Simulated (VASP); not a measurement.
Here is a VASP 6.6.1 calculation.

Contents of INCAR:

```
ALGO = Normal
EDIFF = 1E-6
ENCUT = 520
GGA = PS
ISIF = 2
ISMEAR = -1
LASPH = T
LCHARG = T
LELF = T
LREAL = F
LVHAR = T
LWAVE = F
NBANDS = 20
NELM = 80
PREC = Accurate
SIGMA = 0.1
```

The input KPOINTS:

```
k-points
0
Gamma
  17 17 9
```

File POSCAR:

```
Mn
1.0
    2.3511592127      0.0000000000      0.0000000000
   -1.1755796063      2.0361636066      0.0000000000
    0.0000000000      0.0000000000      3.7981043791
Mn
2
Direct
    0.3333333333      0.6666666667      0.2500000000
    0.6666666667      0.3333333333      0.7500000000
```

Potentials or basis: VASP PAW PBE potentials, release 64 (Mn_pv).

Launch:

```bash
$ cat potpaw_PBE.64/Mn_pv/POTCAR > POTCAR
$ mpirun -np 1 vasp_std > vasp.out
```

(1) What does it give for the band gap on the k mesh?

(2) What does it give for the pressure?

Answers

(1) zero (bands 13 and 14 overlap by 2.49 eV).

(2) 52.2 GPa.

Caveat: the cell stands under pressure; the PAW data sets were made with another functional, which shifts forces and pressure a little; the run has no spin polarisation.

Time and hardware: the PBEsol single point behind this (2 atoms in its input) took 84 s of wall time on one MPI rank of Intel Xeon 8259CL. The host was shared, so the time is rough.
